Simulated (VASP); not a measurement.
Input of a VASP 6.6.1 run:

Contents of INCAR:

```
PREC = Accurate
ENCUT = 520
EDIFF = 1E-7
ISMEAR = -1
SIGMA = 0.3
LREAL = Auto
LASPH = True
NELM = 100
ALGO = Normal
ISIF = 2
LWAVE = False
LCHARG = True
GGA = PE
LELF = True
LVHAR = True
NBANDS = 122
```

KPOINTS

```
regular mesh
0
Gamma
  2 2 2
```

POSCAR

```
SnO2
1.0
   -4.8429440000     -4.8429440000      0.0000000000
    4.8429440000     -4.8429440000      0.0000000000
    0.0000000000      0.0000000000      6.5201820000
Sn O
8 16
Direct
   -0.0140203975      0.5090085700      0.2052550067
    0.4984364882      0.5108875923     -0.0583419297
    0.0093744631      0.4904661297      0.7174646352
    0.5363679613      0.5521021924      0.4816276601
    0.4768793527      0.0250880456      0.2167577531
    0.0000206486      0.0205866514     -0.0271004705
    0.5025558834      0.0313755435      0.7376481209
    0.0345347788     -0.0267709063      0.4815203011
   -0.0223830794      0.2062175404      0.2358983231
    0.0128227789      0.8019708673      0.2088131896
    0.1729113531      0.4425200870     -0.0374069313
    0.8031375130      0.5057151187     -0.0681882806
   -0.0638248140      0.1660560188      0.6863151979
   -0.0180675226      0.8098586314      0.7059158778
    0.2211980977      0.4492825025      0.4743425874
    0.8041492943      0.4454418635      0.4763057228
    0.4851800888      0.6973031280      0.1968656703
    0.5402808705      0.3202494185      0.1591366621
    0.6598465727     -0.0232296719     -0.0313948292
    0.2920434347      0.0577025049     -0.0380664221
    0.4562101069      0.7228041456      0.7441816808
    0.5378959575      0.3361591627      0.6987228271
    0.6656591528     -0.0262753400      0.4662906649
    0.3097186340      0.0411010328      0.4629011890
```

Potentials or basis: VASP PAW PBE potentials, release 64 (Sn_d, O).

Command:

```sh
$ cat potpaw_PBE.64/Sn_d/POTCAR potpaw_PBE.64/O/POTCAR > POTCAR
$ mpirun -np 1 vasp_std > vasp.out
```

**Question.** What does it give for the pressure?

**Answer.** 4.1 GPa.

**Question.** Estimate the largest force.

**Answer.** 5.257 eV/Å.

**Question.** Estimate the band gap on the k mesh.

**Answer.** 0.46 eV (least direct gap 0.59 eV).

Forces on the atoms (eV/Å):
```
Sn  -1.845  1.461  0.675
Sn   0.206  0.682  2.677
Sn  -0.671  0.326 -2.531
Sn   2.142  2.031 -2.396
Sn  -1.659 -1.767 -0.215
Sn   2.125  1.226 -0.416
Sn   0.379 -0.438 -4.187
Sn   3.864  0.127 -3.562
O   -1.671  1.317 -1.082
O    0.517 -0.711  0.248
O   -0.491 -1.767  0.428
O    0.380 -0.640  1.751
O    0.305 -1.831  2.497
O   -2.633  2.035  2.711
O    1.947 -0.503 -0.204
O    0.406 -2.722 -1.371
O    0.638 -0.386  1.235
O   -0.683  1.128  2.379
O   -2.447 -2.321  1.977
O   -0.191  0.760 -0.045
O    0.307 -0.091 -2.092
O   -0.304  1.751  0.269
O   -0.690 -0.041 -0.043
O    0.068  0.371  1.296
```

Caveat: the k points lie up to 0.48 Å⁻¹ apart; the smearing spreads over this small gap; the atoms stand as in a frame of molecular dynamics; so wide a smearing shifts energies and pressures; semilocal functionals underestimate gaps, and a narrow one can read as zero; spin-orbit coupling is left out, which moves the levels of the heavy elements; forces of over 1 eV/Å act on the atoms, so gaps and moduli don't describe the material at rest. A k mesh can miss the band edges.

Cost: the PBE single point behind this (24 atoms in its input) took 9.1 min on one MPI rank of Intel Xeon Platinum 8488C (Sapphire Rapids). The host was shared with other jobs.
